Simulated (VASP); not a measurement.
# CdIn15O24 (a cell with a defect) in VASP: further runs

CdIn15O24 (a cell with a defect) is run at these levels: PBE; tasks: electric field gradients.

Everything below comes from runs of VASP 6.6.1. Logs are shortened: lines on timing, memory, paths and dates and some standing lists are left out, and cuts for length are marked.

**1. The cell of the first run**

The cell holds a defect, 40 atoms: a = 7.971 Å, b = 7.971 Å, c = 7.971 Å, α = 87.00°, β = 87.00°, γ = 87.00°.

**2. Electric field gradients, PBE, collinear spin**

Contents of INCAR:

```
PREC     = Accurate       # precision mode
ENCUT    = 520            # plane-wave cutoff, eV
EDIFF    = 1E-8           # SCF threshold, eV
ISMEAR   = -1             # smearing method
SIGMA    = 0.01           # smearing width, eV
LREAL    = Auto         
LASPH    = True           # aspherical terms in the spheres
NELM     = 150            # most SCF steps
ALGO     = Normal         # electronic algorithm
ISIF     = 2              # what is computed and relaxed
LWAVE    = False          # write WAVECAR
LCHARG   = False          # write CHGCAR
ISPIN    = 2              # spin polarisation
MAGMOM   = 1 0 0 0 0 0 0 0 0 0 0 0 0 0 0 0 0 0 0 0 0 0 0 0 0 0 0 0 0 0 0 0 0 0 0 0 0 0 0 0 # initial moments
LORBIT   = 11             # projections on sites
GGA      = PE             # functional
LEFG     = True         
NBANDS   = 206            # bands
LUSENCCL = False
```

Contents of KPOINTS:

```
regular mesh
0
Gamma
  3 3 3
```

Contents of POSCAR:

```
CdIn15O24
1.0
   -5.4870000000     -3.1679209270      4.8366666667
    5.4870000000     -3.1679209270      4.8366666667
    0.0000000000      6.3358418540      4.8366666667
Cd In O
1 15 24
Direct
    0.3573100000      0.3573100000      0.3573100000
    0.8573100000      0.8573100000      0.3573100000
    0.8573100000      0.3573100000      0.8573100000
    0.3573100000      0.8573100000      0.8573100000
    0.1426900000      0.1426900000      0.1426900000
    0.6426900000      0.6426900000      0.1426900000
    0.6426900000      0.1426900000      0.6426900000
    0.1426900000      0.6426900000      0.6426900000
    0.6426900000      0.6426900000      0.6426900000
    0.1426900000      0.1426900000      0.6426900000
    0.1426900000      0.6426900000      0.1426900000
    0.6426900000      0.1426900000      0.1426900000
    0.8573100000      0.8573100000      0.8573100000
    0.3573100000      0.3573100000      0.8573100000
    0.3573100000      0.8573100000      0.3573100000
    0.8573100000      0.3573100000      0.3573100000
    0.6010000000      0.3990000000      0.7500000000
    0.1010000000      0.8990000000      0.7500000000
    0.1010000000      0.3990000000      0.2500000000
    0.6010000000      0.8990000000      0.2500000000
    0.7500000000      0.6010000000      0.3990000000
    0.2500000000      0.1010000000      0.3990000000
    0.2500000000      0.6010000000      0.8990000000
    0.7500000000      0.1010000000      0.8990000000
    0.3990000000      0.7500000000      0.6010000000
    0.8990000000      0.2500000000      0.6010000000
    0.8990000000      0.7500000000      0.1010000000
    0.3990000000      0.2500000000      0.1010000000
    0.3990000000      0.6010000000      0.2500000000
    0.8990000000      0.1010000000      0.2500000000
    0.8990000000      0.6010000000      0.7500000000
    0.3990000000      0.1010000000      0.7500000000
    0.2500000000      0.3990000000      0.6010000000
    0.7500000000      0.8990000000      0.6010000000
    0.7500000000      0.3990000000      0.1010000000
    0.2500000000      0.8990000000      0.1010000000
    0.6010000000      0.2500000000      0.3990000000
    0.1010000000      0.7500000000      0.3990000000
    0.1010000000      0.2500000000      0.8990000000
    0.6010000000      0.7500000000      0.8990000000
```

Potentials or basis: VASP PAW PBE potentials, release 64 (Cd, In_d, O).

On the command line:

```sh
$ cat potpaw_PBE.64/Cd/POTCAR potpaw_PBE.64/In_d/POTCAR potpaw_PBE.64/O/POTCAR > POTCAR
$ mpirun -np 1 vasp_std > vasp.out
```

OUTCAR:

```text
PREC = Accurate
   ENCUT = 520
   EDIFF = 1E-8
   ISMEAR = -1
   LREAL = Auto
   LASPH = True
   NELM = 150
   ISIF = 2
   ISPIN = 2
   LORBIT = 11
   GGA = PE

 ion  position               nearest neighbor table
   1  0.357  0.357  0.357-  33 2.12  29 2.12  37 2.12  28 2.26  22 2.26  19 2.26   5 3.11  10 3.24
                            11 3.24  12 3.24   6 3.61   8 3.61   7 3.61
   2  0.857  0.857  0.357-  34 2.12  30 2.12  38 2.12  27 2.26  21 2.26  20 2.26   6 3.11   9 3.24
                            11 3.24  12 3.24   5 3.61   8 3.61   7 3.61  13 3.99  13 3.99  16 3.99
   3  0.857  0.357  0.857-  35 2.12  31 2.12  39 2.12  26 2.26  24 2.26  17 2.26   7 3.11  12 3.24
                            10 3.24   9 3.24   8 3.61   6 3.61   5 3.61  16 3.99  16 3.99  13 3.99
   4  0.357  0.857  0.857-  36 2.12  32 2.12  40 2.12  25 2.26  23 2.26  18 2.26   8 3.11  11 3.24
                            10 3.24   9 3.24   7 3.61   6 3.61   5 3.61  15 3.99  15 3.99  13 3.99
   5  0.143  0.143  0.143-  39 2.12  30 2.12  36 2.12  28 2.26  22 2.26  19 2.26   1 3.11  14 3.24
                            15 3.24  16 3.24   2 3.61   4 3.61   3 3.61  10 3.99  10 3.99  11 3.99
   6  0.643  0.643  0.143-  40 2.12  29 2.12  35 2.12  27 2.26  21 2.26  20 2.26   2 3.11  13 3.24
                            15 3.24  16 3.24   1 3.61   4 3.61   3 3.61   9 3.99   9 3.99  11 3.99
   7  0.643  0.143  0.643-  37 2.12  32 2.12  34 2.12  26 2.26  24 2.26  17 2.26   3 3.11  16 3.24
                            14 3.24  13 3.24   4 3.61   2 3.61   1 3.61  12 3.99  12 3.99  10 3.99
   8  0.143  0.643  0.643-  38 2.12  31 2.12  33 2.12  25 2.26  23 2.26  18 2.26   4 3.11  15 3.24
                            14 3.24  13 3.24   3 3.61   2 3.61   1 3.61  11 3.99  11 3.99  10 3.99
   9  0.643  0.643  0.643-  21 2.12  17 2.12  25 2.12  34 2.26  40 2.26  31 2.26  13 3.11   2 3.24
                             4 3.24   3 3.24  14 3.61  15 3.61  16 3.61   6 3.99   6 3.99   8 3.99
  10  0.143  0.143  0.643-  22 2.12  18 2.12  26 2.12  33 2.26  39 2.26  32 2.26  14 3.11   1 3.24
[... 35 lines left out ...]
  39  0.101  0.250  0.899-   5 2.12   3 2.12  10 2.26  14 2.26
  40  0.601  0.750  0.899-   6 2.12   4 2.12   9 2.26  13 2.26

  LATTYP: Found a trigonal (rhomboedric) cell.
 ALAT       =     7.9709620777
 COS(alpha) =     0.0522835256

  Lattice vectors:

 A1 = (  -5.4870000000,  -3.1679209270,   4.8366666667)
 A2 = (   5.4870000000,  -3.1679209270,   4.8366666667)
 A3 = (   0.0000000000,   6.3358418540,   4.8366666667)

Analysis of symmetry for initial positions (statically):
=====================================================================
 Subroutine PRICEL returns:
 Original cell was already a primitive cell.

 Routine SETGRP: Setting up the symmetry group for a
 trigonal (rhombohedral) supercell.

 Subroutine GETGRP returns: Found  3 space group operations
 (whereof  3 operations were pure point group operations)
 out of a pool of 12 trial point group operations.

The static configuration has the point symmetry C_3 .

Analysis of symmetry for dynamics (positions and initial velocities):
[... 2581 lines left out ...]
      0.81756      4.58398      6.04583        -0.061767     -0.098271     -0.005569
      0.81756      1.41606     10.88250        -0.063368     -0.144962      0.009845
 -----------------------------------------------------------------------------------
    total drift:                               -0.000000     -0.000000     -0.008513

  FREE ENERGIE OF THE ION-ELECTRON SYSTEM (eV)
  ---------------------------------------------------
  free  energy   TOTEN  =      -216.1800606588 eV

  energy  without entropy=     -216.1746925689  energy(sigma->0) =     -216.17737661

 Electric field gradients (V/A^2)
---------------------------------------------------------------------
 ion       V_xx      V_yy      V_zz      V_xy      V_xz      V_yz
---------------------------------------------------------------------
   1     -17.036   -17.036    34.072    -0.000     0.000     0.000
   2     -23.012   -22.526    45.538    -0.339     0.454    -0.149
   3     -22.353   -23.184    45.538    -0.041    -0.356    -0.319
   4     -22.941   -22.597    45.538     0.380    -0.098     0.468
   5     -23.095   -23.095    46.189    -0.000    -0.000     0.000
   6     -23.754   -22.866    46.620    -1.911     1.557     0.461
[... 32 lines left out ...]
  39       4.008    15.045   -19.054     2.730   -33.593    19.004
  40       7.083     9.278   -16.361     2.206   -33.582    19.191
---------------------------------------------------------------------

 Electric field gradients after diagonalization (V/A^2)
 (convention: |V_zz| > |V_xx| > |V_yy|)
----------------------------------------------------------------------
 ion       V_xx      V_yy      V_zz     asymmetry (V_yy - V_xx)/ V_zz
----------------------------------------------------------------------
   1     -17.036   -17.036    34.072       0.000
   2     -23.188   -22.353    45.541       0.018
   3     -23.188   -22.353    45.541       0.018
   4     -23.188   -22.353    45.541       0.018
   5     -23.095   -23.095    46.189       0.000
   6     -25.304   -21.353    46.657       0.085
[... 32 lines left out ...]
  39      33.358    14.389   -47.748       0.397
  40      34.906    10.637   -45.543       0.533
----------------------------------------------------------------------

           NMR quadrupolar parameters

 Cq : quadrupolar parameter    Cq=e*Q*V_zz/h
 eta: asymmetry parameters     (V_yy - V_xx)/ V_zz
 Q  : nuclear electric quadrupole moment in mb (millibarn)
----------------------------------------------------------------------
 ion       Cq(MHz)       eta       Q (mb)
----------------------------------------------------------------------
   1       0.082       0.000       1.000
   2       0.110       0.018       1.000
   3       0.110       0.018       1.000
   4       0.110       0.018       1.000
   5       0.112       0.000       1.000
   6       0.113       0.085       1.000
[... 32 lines left out ...]
  39      -0.115       0.397       1.000
  40      -0.110       0.533       1.000
----------------------------------------------------------------------

 total charge

# of ion       s       p       d       tot
------------------------------------------
    1        0.366   0.370   9.606  10.342
    2        0.645   0.659  10.070  11.374
    3        0.645   0.659  10.070  11.374
    4        0.645   0.659  10.070  11.374
    5        0.644   0.657  10.068  11.369
    6        0.646   0.659  10.070  11.374
[... 32 lines left out ...]
   39        1.565   3.450   0.000   5.015
   40        1.564   3.454   0.000   5.018
--------------------------------------------------
tot         47.606  92.974 160.646 301.226

 magnetization (x)

# of ion       s       p       d       tot
------------------------------------------
    1       -0.008  -0.004   0.125   0.113
    2       -0.001  -0.000   0.001  -0.000
    3       -0.001  -0.000   0.001  -0.000
    4       -0.001  -0.000   0.001  -0.000
    5       -0.002  -0.001   0.003  -0.001
    6       -0.001  -0.001   0.001  -0.001
[... 32 lines left out ...]
   39        0.000   0.021   0.000   0.021
   40       -0.000   0.003   0.000   0.003
--------------------------------------------------
tot         -0.014   0.733   0.149   0.868
```

Wall time 11 min (1 × NVIDIA H100 80GB with 1 thread of Intel Xeon Platinum 8481C at 2.70GHz (Sapphire Rapids), shared host); peak memory 1.9 GiB.

What came out:

| Property | Result |
| --- | --- |
| Free energy | -216.1801 eV |
| Pressure | 9.6 GPa |
| Largest force | 1.083 eV/Å |
| Band gap on the k mesh | zero (filled and empty bands overlap) |
| Net moment | 1.00 μB per cell |
| Site moments | Cd +0.11; In -0.00, +0.00 (each value once); O +0.00, +0.10, +0.01, +0.11, +0.02 (each value once) μB |
| Largest electric field gradient by atom | Cd +34.1; In +45.5, +46.2, +46.7, +46.6, +45.0, +45.7, +45.9 (each value once); O -45.8, -44.7, -42.8, -45.3, -52.8, -47.7, -45.5, -42.5 (each value once) V/Å² |
| Valence electrons inside the program's atomic spheres | Cd 10.34; In 11.37, 11.38 (each value once); O 5.02, 5.00, 4.99, 5.01 (each value once) |

Forces on the atoms (eV/Å):
```
Cd   0.000  0.000  0.014
In  -0.010  0.062 -0.015
In   0.059 -0.023 -0.015
In  -0.049 -0.039 -0.015
In   0.000  0.000  0.276
In   0.035  0.143 -0.079
In   0.107 -0.102 -0.079
In  -0.141 -0.042 -0.079
In   0.000  0.000 -0.106
In   0.020 -0.200  0.042
In  -0.183  0.082  0.042
In   0.163  0.117  0.042
In   0.000  0.000 -0.019
In   0.015 -0.108 -0.012
In  -0.101  0.041 -0.012
In   0.086  0.067 -0.012
O   -0.169  0.017  0.050
O   -0.128  0.005  0.014
O    0.295  0.022 -0.474
O   -0.152 -0.036  0.026
O    0.069 -0.155  0.050
O   -0.167  0.244 -0.474
O    0.107 -0.113  0.026
O    0.060 -0.113  0.014
O    0.099  0.138  0.050
O    0.045  0.149  0.026
O    0.068  0.109  0.014
O   -0.128 -0.266 -0.474
O    0.712 -0.723  0.381
O    0.116 -0.004 -0.006
O    0.157  0.018  0.010
O    0.117  0.074  0.007
O    0.270  0.978  0.381
O   -0.094  0.127  0.010
O   -0.123  0.064  0.007
O   -0.054  0.103 -0.006
O   -0.982 -0.255  0.381
O    0.006 -0.139  0.007
O   -0.062 -0.098 -0.006
O   -0.063 -0.145  0.010
```

Stress tensor (GPa, compression positive):
```
10.24  0.00  0.00
 0.00 10.24  0.00
 0.00  0.00  8.42
```

Levels at points of the mesh, in eV from the Fermi level:
Spin up:
```tsv
k point	band 172	band 173	band 174	band 175	band 176	band 177	band 178	band 179	band 180	band 181
(0.00, 0.00, 0.00)	-0.46	-0.44	-0.44	-0.16	-0.16	0.98	4.82	4.82	4.90	5.14
```
Spin down:
| k point | band 172 | band 173 | band 174 | band 175 | band 176 | band 177 | band 178 | band 179 |
| --- | --- | --- | --- | --- | --- | --- | --- | --- |
| (0.00, 0.00, 0.00) | -0.41 | -0.41 | -0.40 | 0.11 | 0.11 | 0.99 | 4.85 | 4.85 |

Electric field gradients, principal values (V/Å²):
```tsv
atom	least	middle	greatest (by size)
1 Cd	-17.036	-17.036	34.072
2 In	-22.353	-23.188	45.541
3 In	-22.353	-23.188	45.541
4 In	-22.353	-23.188	45.541
5 In	-23.095	-23.095	46.189
6 In	-21.353	-25.304	46.657
7 In	-21.353	-25.304	46.657
8 In	-21.353	-25.304	46.657
9 In	-23.287	-23.287	46.573
10 In	-20.962	-24.011	44.974
11 In	-20.962	-24.011	44.974
12 In	-20.962	-24.011	44.974
13 In	-22.842	-22.842	45.684
14 In	-20.449	-25.490	45.939
15 In	-20.449	-25.490	45.939
16 In	-20.449	-25.490	45.939
17 O	10.474	35.310	-45.785
18 O	9.808	34.844	-44.651
19 O	11.370	31.389	-42.759
20 O	9.309	35.984	-45.293
21 O	10.474	35.310	-45.785
22 O	11.370	31.389	-42.759
23 O	9.309	35.984	-45.293
24 O	9.808	34.844	-44.651
25 O	10.474	35.310	-45.785
26 O	9.309	35.984	-45.293
27 O	9.808	34.844	-44.651
28 O	11.370	31.389	-42.759
29 O	8.855	43.994	-52.849
30 O	14.389	33.358	-47.748
31 O	10.637	34.906	-45.543
32 O	9.023	33.447	-42.470
33 O	8.855	43.994	-52.849
34 O	10.637	34.906	-45.543
35 O	9.023	33.447	-42.470
36 O	14.389	33.358	-47.748
37 O	8.855	43.994	-52.849
38 O	9.023	33.447	-42.470
39 O	14.389	33.358	-47.748
40 O	10.637	34.906	-45.543
```

Caveat: without QUAD_EFG the Cq values of the log hold for a quadrupole moment of 1 mb, not for the nuclei; spin-orbit coupling is left out, which moves the levels of the heavy elements.

[end of part 1 of 2]
